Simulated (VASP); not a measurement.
Here is a VASP 6.6.1 calculation.

File POSCAR:

```
GaN
1.0
   -0.0841429794      2.2547676633      2.2547676633
    2.2547676633     -0.0841429794      2.2547676633
    2.2547676633      2.2547676633     -0.0841429794
Ga N
1 1
Direct
   -0.0022964890     -0.0022964890     -0.0022964890
    0.2522964890      0.2522964890      0.2522964890
```

File INCAR.step1:

```
PREC = Accurate ; ENCUT = 520
ISMEAR = -1 ; SIGMA = 0.02
LREAL = F ; LASPH = T
NELM = 150 ; MAGMOM = 0 0 0 0 0 0
LSORBIT = T ; GGA_COMPAT = F
NBANDS = 30 ; GGA = PE
ALGO = Normal ; EDIFF = 1E-4
LWAVE = T ; LCHARG = F
```

File INCAR.step2:

```
PREC = Accurate ; ENCUT = 520
EDIFF = 1E-6 ; ISMEAR = -1
SIGMA = 0.02 ; LREAL = F
LASPH = T ; NELM = 150
ALGO = Normal ; ISIF = 2
LWAVE = F ; LCHARG = T
MAGMOM = 0 0 0 0 0 0 ; LORBIT = 11
LSORBIT = T ; GGA_COMPAT = F
LORBMOM = T ; METAGGA = R2SCAN
LMIXTAU = T ; LVHAR = T
NBANDS = 30 ; ISTART = 1
```

The input KPOINTS:

```
Automatic mesh
0
Gamma
  10 10 10
```

Potentials or basis: VASP PAW PBE potentials, release 64 (Ga_d, N).

Launch:

```bash
$ cat potpaw_PBE.64/Ga_d/POTCAR potpaw_PBE.64/N/POTCAR > POTCAR
$ cp INCAR.step1 INCAR
$ mpirun -np 1 vasp_ncl > vasp.out
$ cp INCAR.step2 INCAR
$ mpirun -np 1 vasp_ncl > vasp.out
```

**Question.** Estimate the pressure.

**Answer.** -9.4 GPa.

**Question.** Predict the largest force.

**Answer.** 0.019 eV/Å.

Stress tensor (GPa, compression positive):
```
-9.42  5.32  5.32
 5.32 -9.42  5.32
 5.32  5.32 -9.42
```

Caveat: the cell differs from its parent crystal (epitaxial 111 strain +4.0%); the cell stands under tension; the structure was generated, so it needn't be the stable form of GaN; the PAW data sets were made with another functional, which shifts forces and pressure a little.

Time and hardware: the r2SCAN single point with spin-orbit coupling behind this (2 atoms in its input) took 53 min of wall time on one MPI rank of virtual AMD Turin. The host was shared, so the time is rough.
